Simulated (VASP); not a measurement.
# Sc2NF3 (P6mm) in VASP: relaxation of cell and atoms with PBE

Aim: the relaxation of cell and atoms of Sc2NF3 with PBE.

Everything below comes from runs of VASP 6.6.1. Logs are shortened: lines on timing, memory, paths and dates and some standing lists are left out, and cuts for length are marked.

### 1 The cell of the first run

It takes space group P6mm (No. 183, hexagonal). Conventional cell: a = 5.066 Å, b = 5.066 Å, c = 3.741 Å, α = 90.00°, β = 90.00°, γ = 120.00°. Within 3.2 Å of Sc (site symmetry 3m) lie 6 F at 2.37 to 2.38 Å and 3 Sc at 2.92 Å and 3 N at 3.14 Å. Within 3.5 Å of N (site symmetry 6mm) lie 6 F at 2.64 Å and 6 Sc at 3.14 Å. F (site symmetry 2mm) has 4 Sc at 2.37 to 2.38 Å and 4 F at 2.53 Å and 2 N at 2.64 Å within 3.1 Å.

The cell was generated, and may not be a known phase.

### 2 Relaxation of cell and atoms, PBE

INCAR reads:

```
PREC = Accurate ; ENCUT = 600
EDIFF = 1E-7 ; ISMEAR = 0
SIGMA = 0.15 ; LREAL = False
LASPH = True ; NELM = 120
ALGO = Normal ; ISIF = 3
LWAVE = False ; LCHARG = False
GGA = PE ; IBRION = 2
NSW = 36 ; EDIFFG = -0.08
GGA_COMPAT = False ; NELMIN = 4
```

KPOINTS reads:

```
regular mesh
0
Gamma
  3 3 3
```

POSCAR reads:

```
Sc2NF3
1.0
    5.0657696300      0.0000000000      0.0000000000
   -2.5328848200      4.3870851900      0.0000000000
    0.0000000000      0.0000000000      3.7414842900
Sc N F
2 1 3
Direct
    0.6666666700      0.3333333300      0.4961477200
    0.3333333300      0.6666666700      0.4961477200
    0.0000000000      0.0000000000      0.1926302600
    0.0000000000      0.5000000000      0.9950230700
    0.5000000000      0.0000000000      0.9950230700
    0.5000000000      0.5000000000      0.9950230700
```

Potentials or basis: VASP PAW PBE potentials, release 64 (Sc_sv, N, F).

Started as:

```console
> cat potpaw_PBE.64/Sc_sv/POTCAR potpaw_PBE.64/N/POTCAR potpaw_PBE.64/F/POTCAR > POTCAR
> mpirun -np 1 vasp_std > vasp.out
```

OUTCAR:

```text
PREC = Accurate
   ENCUT = 600
   EDIFF = 1E-7
   ISMEAR = 0
   LREAL = False
   LASPH = True
   NELM = 120
   ISIF = 3
   GGA = PE
   IBRION = 2
   NSW = 36
   EDIFFG = -0.08
   NELMIN = 4

 ion  position               nearest neighbor table
   1  0.667  0.333  0.496-   4 2.37   5 2.37   6 2.37   4 2.38   5 2.38   6 2.38   2 2.92   2 2.92
                             2 2.92
   2  0.333  0.667  0.496-   4 2.37   5 2.37   6 2.37   4 2.38   5 2.38   6 2.38   1 2.92   1 2.92
                             1 2.92
   3  0.000  0.000  0.193-
   4  0.000  0.500  0.995-   1 2.37   2 2.37   1 2.38   2 2.38
   5  0.500  0.000  0.995-   1 2.37   2 2.37   1 2.38   2 2.38
   6  0.500  0.500  0.995-   1 2.37   2 2.37   1 2.38   2 2.38

  LATTYP: Found a hexagonal cell.
 ALAT       =     5.0657696300
 C/A-ratio  =     0.7385816102

  Lattice vectors:

 A1 = (   5.0657696300,   0.0000000000,   0.0000000000)
 A2 = (  -2.5328848200,   4.3870851900,   0.0000000000)
 A3 = (   0.0000000000,   0.0000000000,   3.7414842900)

Analysis of symmetry for initial positions (statically):
=====================================================================
 Subroutine PRICEL returns:
 Original cell was already a primitive cell.

 Routine SETGRP: Setting up the symmetry group for a
 hexagonal supercell.

 Subroutine GETGRP returns: Found 12 space group operations
 (whereof 12 operations were pure point group operations)
 out of a pool of 24 trial point group operations.

The static configuration has the point symmetry C_6v.

Analysis of symmetry for dynamics (positions and initial velocities):
=====================================================================
 Subroutine PRICEL returns:
 Original cell was already a primitive cell.

 Routine SETGRP: Setting up the symmetry group for a
 hexagonal supercell.

 Subroutine GETGRP returns: Found 12 space group operations
 (whereof 12 operations were pure point group operations)
 out of a pool of 24 trial point group operations.

The dynamic configuration has the point symmetry C_6v.

 Subroutine INISYM returns: Found 12 space group operations
 (whereof 12 operations are pure point group operations),
 and found     1 'primitive' translations

----------------------------------------------------------------------------------------

                                     Primitive cell

  volume of cell :      83.1506

  direct lattice vectors                    reciprocal lattice vectors
     5.065769630  0.000000000  0.000000000     0.197403371  0.113970889  0.000000000
    -2.532884820  4.387085190  0.000000000     0.000000000  0.227941778  0.000000000
     0.000000000  0.000000000  3.741484290     0.000000000  0.000000000  0.267273607

  length of vectors
     5.065769630  5.065769633  3.741484290     0.227941778  0.227941778  0.267273607

  position of ions in fractional coordinates (direct lattice)
     0.666666670  0.333333330  0.496147720
     0.333333330  0.666666670  0.496147720
     0.000000000  0.000000000  0.192630260
     0.000000000  0.500000000  0.995023070
     0.500000000  0.000000000  0.995023070
     0.500000000  0.500000000  0.995023070

  ion indices of the primitive-cell ions
   primitive index   ion index
                 1           1
                 2           2
                 3           3
                 4           4
                 5           5
                 6           6

----------------------------------------------------------------------------------------

 KPOINTS: regular mesh

Automatic generation of k-mesh.
 Grid dimensions read from file:
 generate k-points for:    3    3    3

 Generating k-lattice:

  Cartesian coordinates                     Fractional coordinates (reciprocal lattice)
     0.065801124  0.037990296  0.000000000     0.333333333 -0.000000000  0.000000000
     0.000000000  0.075980593  0.000000000     0.000000000  0.333333333  0.000000000
     0.000000000  0.000000000  0.089091202     0.000000000  0.000000000  0.333333333

  Length of vectors
     0.075980593  0.075980593  0.089091202

  Shift w.r.t. Gamma in fractional coordinates (k-lattice)
     0.000000000  0.000000000  0.000000000

 Subroutine IBZKPT returns following result:
 ===========================================

 Found      6 irreducible k-points:

 Following reciprocal coordinates:
            Coordinates               Weight
  0.000000  0.000000  0.000000      1.000000
  0.333333  0.000000  0.000000      6.000000
  0.333333  0.333333  0.000000      2.000000
  0.000000  0.000000  0.333333      2.000000
  0.333333  0.000000  0.333333     12.000000
  0.333333  0.333333  0.333333      4.000000
   k-points           NKPTS =      6   k-points in BZ     NKDIM =      6   number of bands    NBANDS=     28
   number of dos      NEDOS =    301   number of ions     NIONS =      6
   total plane-waves  NPLWV =  48000
   dimension x,y,z NGX =    40 NGY =   40 NGZ =   30
   dimension x,y,z NGXF=    80 NGYF=   80 NGZF=   60
   ions per type =               2   1   3
   NGX,Y,Z   is equivalent  to a cutoff of  13.13, 13.13, 13.33 a.u.
   NGXF,Y,Z  is equivalent  to a cutoff of  26.25, 26.25, 26.66 a.u.
 SYSTEM =  unknown system
   PREC   = accura    normal or accurate (medium, high low for compatibility)
   ISTART =      0    job   : 0-new  1-cont  2-samecut
   ICHARG =      2    charge: 1-file 2-atom 10-const
   ISPIN  =      1    spin polarized calculation?
   LNONCOLLINEAR =      F non collinear calculations
   LSORBIT =      F    spin-orbit coupling
   LASPH  =      T    aspherical Exc in radial PAW
   ENCUT  =  600.0 eV  44.10 Ry    6.64 a.u.  10.12 10.12  7.47*2*pi/ulx,y,z
   NELM   =    120;   NELMIN=  4; NELMDL= -5     # of ELM steps
   EDIFF  = 0.1E-06   stopping-criterion for ELM
   LREAL  =      F    real-space projection
   EDIFFG = -.8E-01   stopping-criterion for IOM
   NSW    =     36    number of steps for IOM
   IBRION =      2    ionic relax: 0-MD 1-quasi-New 2-CG
   NFREE  =      1    steps in history (QN), initial steepest desc. (CG)
   ISIF   =      3    stress and relaxation
   ISYM   =      2    0-nonsym 1-usesym 2-fastsym
   POTIM  = 0.5000    time-step for ionic-motion
   TEBEG  =    0.0;   TEEND  =   0.0 temperature during run
   PSTRESS=    0.0 pullay stress
   NELECT =      48.0000    total number of electrons
   NUPDOWN=      -1.0000    fix difference up-down
   EMIN   =  10.00;   EMAX   =-10.00  energy-range for DOS
   EFERMI =   0.00;   METHOD = LEGACY
   ISMEAR =     0;   SIGMA  =   0.15  broadening in eV -4-tet -1-fermi 0-gaus
   EFERMI_NEDOS =   21; number of points for ismear=-14 and -15
   IALGO  =     38    algorithm
   IMIX   =      4    mixing-type and parameters
     AMIX     =   0.40;   BMIX     =  1.00
     AMIX_MAG =   1.60;   BMIX_MAG =  1.00
  volume/ion in A,a.u.               =      13.86        93.52
  Fermi-wavevector in a.u.,A,eV,Ry     =   1.363118  2.575919 25.280856  1.858091
  Thomas-Fermi vector in A             =   2.489549
   LORBIT       =      0    0 simple, 1 ext, 2 COOP (PROOUT), +10 PAW based schemes
   GGA     = PE    functional components
   LHFCALC =     F    Hartree Fock is set to
   AEXX    =    0.0000 exact exchange contribution
   IVDW    =     0    specifies the selected vdW correction
   LEPSILON=     F    determine dielectric tensor
   LRPA    =     F    only Hartree local field effects (RPA)
 conjugate gradient relaxation of ions
 non-spin polarized calculation
 Gauss-broadening in eV      SIGMA  =   0.15
  energy-cutoff  :      600.00
  volume of cell :       83.15
 maximum number of plane-waves:      2796
   NGX = 21   NGY = 21   NGZ = 15

--------------------------------------- Ionic step        1  -------------------------------------------

 number of electron      48.0000010 magnetization

 Free energy of the ion-electron system (eV)
  ---------------------------------------------------
  ext. energy  EPLUGINS =         0.00000000
  ---------------------------------------------------
  free energy    TOTEN  =       -35.15557958 eV

  energy without entropy =      -35.15417994  energy(sigma->0) =      -35.15487976

 E-fermi :   3.1986     XC(G=0): -10.1363

 val. band max:        2.9141024289   @ k =   0.3333   0.0000   0.0000
 cond. band min:       3.4726014012   @ k =   0.3333   0.0000   0.0000
 fundamental gap:      0.5584989723
 Fermi energy:         3.1986341229

 k-point     1 :       0.0000    0.0000    0.0000
  band No.  band energies     occupation
      1     -47.7283      2.00000
      2     -47.6235      2.00000
      3     -26.5266      2.00000
      4     -26.5266      2.00000
      5     -26.2543      2.00000
      6     -26.1415      2.00000
[... 288 lines left out ...]
  FREE ENERGIE OF THE ION-ELECTRON SYSTEM (eV)
  ---------------------------------------------------
  free  energy   TOTEN  =       -37.0812864468 eV

  energy  without entropy=      -37.0622656581  energy(sigma->0) =      -37.07177605

[... ionic steps 4 to 8 ...]

--------------------------------------- Ionic step        9  -------------------------------------------

 number of electron      48.0000018 magnetization

------------------------ aborting loop because EDIFF is reached ----------------------------------------

  FORCE on cell =-STRESS in cart. coord.  units (eV):
  Direction    XX          YY          ZZ          XY          YZ          ZX
  --------------------------------------------------------------------------------------
  -------------------------------------------------------------------------------------
  Total        0.0903671      0.0903671      1.1408297     -0.0000000      0.0000000      0.0000000
  in kB        2.0802636      2.0802636     26.2620683     -0.0000000      0.0000000      0.0000000
  external PRESSURE =      10.1408652 kB  Pullay stress =       0.0000000 kB
[... 65 lines left out ...]
  energy  without entropy=      -38.2022472776  energy(sigma->0) =      -38.22671538

--------------------------------------- Ionic step       11  -------------------------------------------

 number of electron      48.0000017 magnetization

 Free energy of the ion-electron system (eV)
  ---------------------------------------------------
  ext. energy  EPLUGINS =         0.00000000
  ---------------------------------------------------
  free energy    TOTEN  =       -38.25403721 eV

  energy without entropy =      -38.20539878  energy(sigma->0) =      -38.22971799

 E-fermi :   5.1853     XC(G=0): -10.9393

 val. band max:        5.0612345967   @ k =   0.3333   0.3333   0.0000
 cond. band min:       5.2196812681   @ k =   0.3333   0.0000   0.0000
 fundamental gap:      0.1584466714
 Fermi energy:         5.1852768346

 k-point     1 :       0.0000    0.0000    0.0000
  band No.  band energies     occupation
      1     -46.0444      2.00000
      2     -45.8866      2.00000
      3     -25.1279      2.00000
      4     -25.1279      2.00000
      5     -24.6338      2.00000
      6     -24.4456      2.00000
[... 208 lines left out ...]
  FREE ENERGIE OF THE ION-ELECTRON SYSTEM (eV)
  ---------------------------------------------------
  free  energy   TOTEN  =       -38.2540372109 eV

  energy  without entropy=      -38.2053987780  energy(sigma->0) =      -38.22971799

 reached required accuracy - stopping structural energy minimisation
```

Run time: 4.3 min. Hardware: 1 thread of Intel Xeon 8481C, shared host; peak memory 0.23 GiB.

What came out:

| Item | Value |
| --- | --- |
| Free energy | -38.2540 eV |
| Relaxed volume | 11.69 Å³/atom |
| Relaxed cell | a = 4.921 Å, b = 4.921 Å, c = 3.345 Å, α = 90.00°, β = 90.00°, γ = 120.00° |
| Space group after relaxing (to 0.1 Å) | P6/mmm (No. 191) |
| Energy gained by relaxing | 516.4 meV/atom |
| Ionic steps | 11 |
| Pressure after relaxing | -0.2 GPa |
| Largest force after relaxing | 0.070 eV/Å |
| Band gap on the k mesh | zero (bands 24 and 25 overlap by 0.16 eV) |

Forces in eV/Å, atoms in the order of the input:
```
Sc   0.000  0.000 -0.011
Sc   0.000  0.000 -0.011
N    0.000  0.000 -0.070
F    0.000  0.000  0.030
F    0.000  0.000  0.030
F    0.000  0.000  0.030
```

Step by step:
```tsv
step	energy change (eV)	largest force (eV/Å)	pressure (GPa)	volume (Å³)
1	0.0000	3.8087	-12.14	83.15
2	-1.9264	2.8493	3.88	70.58
3	-1.9257	2.7999	4.90	70.13
4	-2.4248	1.8515	0.68	71.96
5	-2.7604	0.7421	-3.98	74.68
6	-2.7914	0.4487	-5.31	75.64
7	-3.0857	0.0655	-0.21	70.55
8	-3.0935	0.0706	0.83	69.74
9	-3.0937	0.0831	1.01	69.60
10	-3.0956	0.0599	-1.16	70.55
11	-3.0985	0.0700	-0.24	70.13
```

Final structure:
```xyz
6
Lattice="4.9206 0.0000 0.0000 -2.4603 4.2614 0.0000 0.0000 0.0000 3.3445" Properties=species:S:1:pos:R:3 pbc="T T T"
Sc    2.4603    1.4205    1.4840
Sc    0.0000    2.8409    1.4840
N     0.0000    0.0000    1.5105
F    -1.2302    2.1307    3.1561
F     2.4603    0.0000    3.1561
F     1.2302    2.1307    3.1561
```

Caveat: the k points lie up to 0.63 Å⁻¹ apart in the final cell; the volume moved by over 15 % at a fixed basis, so the end points are rough; semilocal functionals underestimate gaps, and a narrow one can read as zero; the relaxation stopped at a loose force limit of 0.08 eV/Å, so its end isn't a converged minimum.

The gap in the log of VASP goes by the Fermi energy; the results here count the filled bands.